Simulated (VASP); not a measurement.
# P (P4/mmm) in VASP: single point with PBEsol+D3(BJ)

Aim: the single point of P with PBEsol+D3(BJ).

All numbers are computed with VASP 6.6.1; they aren't measurements. Logs are shortened: lines on timing, memory, paths and dates and some standing lists are left out, and cuts for length are marked.

### 1 The cell of the first run

It takes space group P4/mmm (No. 123, tetragonal). Conventional cell: a = 4.487 Å, b = 4.487 Å, c = 4.378 Å, α = 90.00°, β = 90.00°, γ = 90.00°. P (site symmetry 4/mmm) has 6 P at 4.38 to 4.49 Å within 5.7 Å.

### 2 Single point, PBEsol+D3(BJ) (strain +0.050 along x and y, +0.000 along z)

INCAR reads:

```
SYSTEM = P
PREC = Accurate ; ENCUT = 520
EDIFF = 1E-6 ; ISMEAR = 0
SIGMA = 0.15 ; LREAL = .FALSE.
LASPH = .TRUE. ; NELM = 60
ALGO = Normal ; ISIF = 2
LWAVE = .FALSE. ; LCHARG = .FALSE.
GGA = PS ; IVDW = 12
NBANDS = 8
```

KPOINTS reads:

```
Automatic mesh
0
G
  12 12 12
  0 0 0
```

POSCAR reads:

```
P
1.0
    4.4865501003      0.0000000000      0.0000000000
    0.0000000000      4.4865501003      0.0000000000
    0.0000000000      0.0000000000      4.3780000000
P
1
Direct
    0.0000000000      0.0000000000      0.0000000000
```

Potentials or basis: VASP PAW PBE potentials, release 64 (P).

Command:

```console
cat potpaw_PBE.64/P/POTCAR > POTCAR
mpirun -np 1 vasp_std > vasp.out
```

OUTCAR:

```text
SYSTEM = P
   PREC = Accurate
   ENCUT = 520
   EDIFF = 1E-6
   ISMEAR = 0
   LREAL = .FALSE.
   LASPH = .TRUE.
   NELM = 60
   ISIF = 2
   GGA = PS
   IVDW = 12
 IVDW          = 12

 ion  position               nearest neighbor table
   1  0.000  0.000  0.000-

  LATTYP: Found a simple tetragonal cell.
 ALAT       =     4.4865501003
 C/A-ratio  =     0.9758054412

  Lattice vectors:

 A1 = (   4.4865501003,   0.0000000000,   0.0000000000)
 A2 = (   0.0000000000,   4.4865501003,   0.0000000000)
 A3 = (   0.0000000000,   0.0000000000,   4.3780000000)

Analysis of symmetry for initial positions (statically):
=====================================================================
 Subroutine PRICEL returns:
 Original cell was already a primitive cell.

 Routine SETGRP: Setting up the symmetry group for a
 simple tetragonal supercell.

 Subroutine GETGRP returns: Found 16 space group operations
 (whereof 16 operations were pure point group operations)
 out of a pool of 16 trial point group operations.

The static configuration has the point symmetry D_4h.

Analysis of symmetry for dynamics (positions and initial velocities):
=====================================================================
 Subroutine PRICEL returns:
 Original cell was already a primitive cell.

 Routine SETGRP: Setting up the symmetry group for a
 simple tetragonal supercell.

 Subroutine GETGRP returns: Found 16 space group operations
 (whereof 16 operations were pure point group operations)
 out of a pool of 16 trial point group operations.

The dynamic configuration has the point symmetry D_4h.

 Subroutine INISYM returns: Found 16 space group operations
 (whereof 16 operations are pure point group operations),
 and found     1 'primitive' translations

----------------------------------------------------------------------------------------

                                     Primitive cell

  volume of cell :      88.1253

  direct lattice vectors                    reciprocal lattice vectors
     4.486550100  0.000000000  0.000000000     0.222888406  0.000000000  0.000000000
     0.000000000  4.486550100  0.000000000     0.000000000  0.222888406  0.000000000
     0.000000000  0.000000000  4.378000000     0.000000000  0.000000000  0.228414801

  length of vectors
     4.486550100  4.486550100  4.378000000     0.222888406  0.222888406  0.228414801

  position of ions in fractional coordinates (direct lattice)
     0.000000000  0.000000000  0.000000000

  ion indices of the primitive-cell ions
   primitive index   ion index
                 1           1

----------------------------------------------------------------------------------------

 KPOINTS: Automatic mesh

Automatic generation of k-mesh.
 Grid dimensions read from file:
 generate k-points for:   12   12   12

 Generating k-lattice:

  Cartesian coordinates                     Fractional coordinates (reciprocal lattice)
     0.018574034  0.000000000  0.000000000     0.083333333  0.000000000  0.000000000
     0.000000000  0.018574034  0.000000000     0.000000000  0.083333333  0.000000000
     0.000000000  0.000000000  0.019034567     0.000000000  0.000000000  0.083333333

  Length of vectors
     0.018574034  0.018574034  0.019034567

  Shift w.r.t. Gamma in fractional coordinates (k-lattice)
     0.000000000  0.000000000  0.000000000

 Subroutine IBZKPT returns following result:
 ===========================================

 Found    196 irreducible k-points:

 Following reciprocal coordinates:
            Coordinates               Weight
  0.000000  0.000000  0.000000      1.000000
  0.083333  0.000000  0.000000      4.000000
  0.166667  0.000000  0.000000      4.000000
  0.250000  0.000000  0.000000      4.000000
  0.333333  0.000000  0.000000      4.000000
  0.416667  0.000000  0.000000      4.000000
[... 16 lines left out ...]
  0.333333  0.333333  0.000000      4.000000
  0.416667  0.333333  0.000000      8.000000
 [... further k-points ...]
   k-points           NKPTS =    196   k-points in BZ     NKDIM =    196   number of bands    NBANDS=      8
   number of dos      NEDOS =    301   number of ions     NIONS =      1
   total plane-waves  NPLWV =  46656
   dimension x,y,z NGX =    36 NGY =   36 NGZ =   36
   dimension x,y,z NGXF=    72 NGYF=   72 NGZF=   72
   ions per type =               1
   NGX,Y,Z   is equivalent  to a cutoff of  13.34, 13.34, 13.67 a.u.
   NGXF,Y,Z  is equivalent  to a cutoff of  26.68, 26.68, 27.34 a.u.
 SYSTEM =  P
   PREC   = accura    normal or accurate (medium, high low for compatibility)
   ISTART =      0    job   : 0-new  1-cont  2-samecut
   ICHARG =      2    charge: 1-file 2-atom 10-const
   ISPIN  =      1    spin polarized calculation?
   LNONCOLLINEAR =      F non collinear calculations
   LSORBIT =      F    spin-orbit coupling
   LASPH  =      T    aspherical Exc in radial PAW
   ENCUT  =  520.0 eV  38.22 Ry    6.18 a.u.   8.34  8.34  8.14*2*pi/ulx,y,z
   NELM   =     60;   NELMIN=  2; NELMDL= -5     # of ELM steps
   EDIFF  = 0.1E-05   stopping-criterion for ELM
   LREAL  =      F    real-space projection
   EDIFFG = 0.1E-04   stopping-criterion for IOM
   NSW    =      0    number of steps for IOM
   IBRION =     -1    ionic relax: 0-MD 1-quasi-New 2-CG
   NFREE  =      0    steps in history (QN), initial steepest desc. (CG)
   ISIF   =      2    stress and relaxation
   ISYM   =      2    0-nonsym 1-usesym 2-fastsym
   POTIM  = 0.5000    time-step for ionic-motion
   TEBEG  =    0.0;   TEEND  =   0.0 temperature during run
   PSTRESS=    0.0 pullay stress
   NELECT =       5.0000    total number of electrons
   NUPDOWN=      -1.0000    fix difference up-down
   EMIN   =  10.00;   EMAX   =-10.00  energy-range for DOS
   EFERMI =   0.00;   METHOD = LEGACY
   ISMEAR =     0;   SIGMA  =   0.15  broadening in eV -4-tet -1-fermi 0-gaus
   EFERMI_NEDOS =   21; number of points for ismear=-14 and -15
   IALGO  =     38    algorithm
   IMIX   =      4    mixing-type and parameters
     AMIX     =   0.40;   BMIX     =  1.00
     AMIX_MAG =   1.60;   BMIX_MAG =  1.00
  volume/ion in A,a.u.               =      88.13       594.70
  Fermi-wavevector in a.u.,A,eV,Ry     =   0.629068  1.188767  5.384194  0.395727
  Thomas-Fermi vector in A             =   1.691231
   LORBIT       =      0    0 simple, 1 ext, 2 COOP (PROOUT), +10 PAW based schemes
   GGA     = PS    functional components
   LHFCALC =     F    Hartree Fock is set to
   AEXX    =    0.0000 exact exchange contribution
   IVDW    =    12    specifies the selected vdW correction
   LEPSILON=     F    determine dielectric tensor
   LRPA    =     F    only Hartree local field effects (RPA)
 non-spin polarized calculation
 Gauss-broadening in eV      SIGMA  =   0.15
  energy-cutoff  :      520.00
  volume of cell :       88.13
 maximum number of plane-waves:      2405
 NGX is ok and might be reduce to    36

 number of electron       5.0000000 magnetization

 Free energy of the ion-electron system (eV)
  ---------------------------------------------------
  ext. energy  EPLUGINS =         0.00000000
  ---------------------------------------------------
  free energy    TOTEN  =        -1.01295589 eV

  energy without entropy =       -0.96730408  energy(sigma->0) =       -0.99012998

 E-fermi :  -3.3108     XC(G=0):  -4.7512

 val. band max:       -3.3122394388   @ k =   0.5000   0.2500   0.0833
 cond. band min:      -3.3103846344   @ k =   0.5000   0.0000   0.2500
 fundamental gap:      0.0018548044
 Fermi energy:        -3.3108057488

 k-point     1 :       0.0000    0.0000    0.0000
  band No.  band energies     occupation
      1     -11.9832      2.00000
      2      -2.9106      0.00016
      3      -2.9106      0.00016
      4      -2.8138      0.00000
      5       1.2355      0.00000
      6       4.0861      0.00000
      7       4.1677      0.00000
      8       8.3171      0.00000

 k-point     2 :       0.0833    0.0000    0.0000
  band No.  band energies     occupation
      1     -11.9759      2.00000
      2      -3.0011      0.00350
      3      -2.9035      0.00012
      4      -2.8070      0.00000
      5       1.3394      0.00000
      6       4.1510      0.00000
      7       4.2178      0.00000
      8       7.8992      0.00000

 k-point     3 :       0.1667    0.0000    0.0000
  band No.  band energies     occupation
      1     -11.9556      2.00000
      2      -3.2289      0.44006
      3      -2.8841      0.00006
      4      -2.7885      0.00000
      5       1.6110      0.00000
      6       4.2667      0.00000
      7       4.3944      0.00000
      8       7.3225      0.00000

 k-point     4 :       0.2500    0.0000    0.0000
  band No.  band energies     occupation
      1     -11.9275      2.00000
      2      -3.5051      1.93300
      3      -2.8572      0.00002
      4      -2.7628      0.00000
      5       1.9765      0.00000
      6       4.4100      0.00000
      7       4.5415      0.00000
      8       6.8186      0.00000

 k-point     5 :       0.3333    0.0000    0.0000
  band No.  band energies     occupation
      1     -11.8988      2.00000
      2      -3.7522      1.99997
      3      -2.8298      0.00001
      4      -2.7367      0.00000
      5       2.3820      0.00000
      6       4.4404      0.00000
      7       4.5735      0.00000
      8       6.4335      0.00000
[... 177 lines left out ...]
 k-point    22 :       0.5000    0.2500    0.0000
  band No.  band energies     occupation
      1     -11.8177      2.00000
      2      -3.8710      2.00000
      3      -3.3230      1.09137
      4      -2.6643      0.00000
      5       3.2284      0.00000
      6       3.8020      0.00000
      7       5.4378      0.00000
      8       5.8531      0.00000

 k-point    23 :       0.3333    0.3333    0.0000
  band No.  band energies     occupation
      1     -11.8188      2.00000
      2      -3.6307      1.99744
      3      -3.5717      1.98608
      4      -2.6654      0.00000
      5       2.9716      0.00000
      6       4.0652      0.00000
      7       5.5831      0.00000
      8       5.8806      0.00000

 k-point    24 :       0.4167    0.3333    0.0000
  band No.  band energies     occupation
      1     -11.7986      2.00000
      2      -3.7600      1.99998
      3      -3.5606      1.98147
      4      -2.6475      0.00000
      5       2.9341      0.00000
      6       4.1268      0.00000
      7       5.7134      0.00000
      8       5.9208      0.00000

 [... further k-points ...]

------------------------ aborting loop because EDIFF is reached ----------------------------------------

 Edisp (eV)   -0.07172

 E8    (eV) :    -0.0422

  FORCE on cell =-STRESS in cart. coord.  units (eV):
  Direction    XX          YY          ZZ          XY          YZ          ZX
  --------------------------------------------------------------------------------------
  -------------------------------------------------------------------------------------
  Total      -1.70992    -1.70992    -1.91114     0.00000    -0.00000     0.00000
  in kB     -31.08756   -31.08756   -34.74575     0.00000    -0.00000     0.00000
  external pressure =      -32.31 kB  Pullay stress =        0.00 kB

 VOLUME and BASIS-vectors are now :
 -----------------------------------------------------------------------------
  energy-cutoff  :      520.00
  volume of cell :       88.13
      direct lattice vectors                 reciprocal lattice vectors
     4.486550100  0.000000000  0.000000000     0.222888406  0.000000000  0.000000000
     0.000000000  4.486550100  0.000000000     0.000000000  0.222888406  0.000000000
     0.000000000  0.000000000  4.378000000     0.000000000  0.000000000  0.228414801

 POSITION                                       TOTAL-FORCE (eV/Angst)
 -----------------------------------------------------------------------------------
      0.00000      0.00000      0.00000         0.000000      0.000000      0.000000
 -----------------------------------------------------------------------------------
    total drift:                                0.000000     -0.000000      0.000000

  FREE ENERGIE OF THE ION-ELECTRON SYSTEM (eV)
  ---------------------------------------------------
  free  energy   TOTEN  =        -1.0846759378 eV

  energy  without entropy=       -1.0390241228  energy(sigma->0) =       -1.06185003
```

It took 72 s on 1 thread of AMD EPYC 9R14 (Zen 4), shared host; peak memory 0.25 GiB.

Results:

- Free energy: -1.0847 eV
- Pressure: -3.2 GPa
- Band gap on the k mesh: zero (an odd number of electrons rules out a gap without spin polarisation)
- Dispersion energy per atom: -0.072 eV

Stress tensor (GPa, compression positive):
```
-3.11  0.00  0.00
 0.00 -3.11  0.00
 0.00  0.00 -3.47
```

Caveat: the cell differs from its parent crystal (strain +0.050 along x and y, +0.000 along z); the cell stands under tension; the nearest neighbours stand farther apart than a usual bond; the PAW data sets were made with another functional, which shifts forces and pressure a little; an odd number of electrons without spin polarisation forces a metal; a magnetic or distorted state may lie lower.
